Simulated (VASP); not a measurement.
Write the native input for VASP 6.6.1 that does the following.

```
Task                   : single point
Functional             : PBE
Potentials or basis    : VASP PAW PBE potentials, release 64 (Nb_sv, In_d, Se)
Cutoff                 : 500 eV
k mesh                 : 2 × 2 × 4
Occupations            : gaussian, width 0.15 eV
Spin                   : no spin polarisation
Dipole correction      : no
Further INCAR settings : ALGO = Normal; EDIFF = 1e-06; NBANDS = 38
```

The structure of NbIn2Se3 lies in POSCAR:

```
NbIn2Se3
1.0
    3.9347847709     -5.4952252792      0.0000000000
    3.9347847709      5.4952252792      0.0000000000
    0.0000000000      0.0000000000      3.8330552535
Nb In Se
1 2 3
Direct
    0.5000000000      0.5000000000      0.0000000000
    0.2358329341      0.7641670659      0.0000000000
    0.7641670659      0.2358329341      0.0000000000
    0.0000000000      0.0000000000      0.0000000000
    0.5000000000      0.0000000000      0.5000000000
    0.0000000000      0.5000000000      0.5000000000
```

The cell was generated, and may not be a known phase.

These files were run (other wordings do the same):

INCAR

```
PREC     = Accurate       # precision mode
ENCUT    = 500            # plane-wave cutoff, eV
EDIFF    = 1E-6           # SCF threshold, eV
ISMEAR   = 0              # smearing method
SIGMA    = 0.15           # smearing width, eV
LREAL    = F              # projectors in reciprocal space
LASPH    = T              # aspherical terms in the spheres
NELM     = 120            # most SCF steps
ALGO     = Normal         # electronic algorithm
ISIF     = 2              # what is computed and relaxed
LWAVE    = F              # write WAVECAR
LCHARG   = T              # write CHGCAR
GGA      = PE             # functional
LELF     = T              # ELF
LVHAR    = T            
NBANDS   = 38             # bands
GGA_COMPAT= F
```

KPOINTS

```
regular mesh
0
Gamma
  2 2 4
```

Potentials or basis: VASP PAW PBE potentials, release 64 (Nb_sv, In_d, Se).

Run with:

```bash
$ cat potpaw_PBE.64/Nb_sv/POTCAR potpaw_PBE.64/In_d/POTCAR potpaw_PBE.64/Se/POTCAR > POTCAR
$ mpirun -np 1 vasp_std > vasp.out
```

It gave:

- Pressure: 0.1 GPa
- Largest force: 0.034 eV/Å
- Band gap on the k mesh: zero (an odd number of electrons rules out a gap without spin polarisation)

Caveat: the k points lie up to 0.49 Å⁻¹ apart, too coarse for converged energies and pressures of a metal; spin-orbit coupling is left out, which moves the levels of the heavy elements; an odd number of electrons without spin polarisation forces a metal; a magnetic or distorted state may lie lower.

Run time: 95 s on 1 thread of Intel(R) Xeon(R) Processor (Emerald Rapids), with other jobs on the host, peak memory 0.27 GiB.
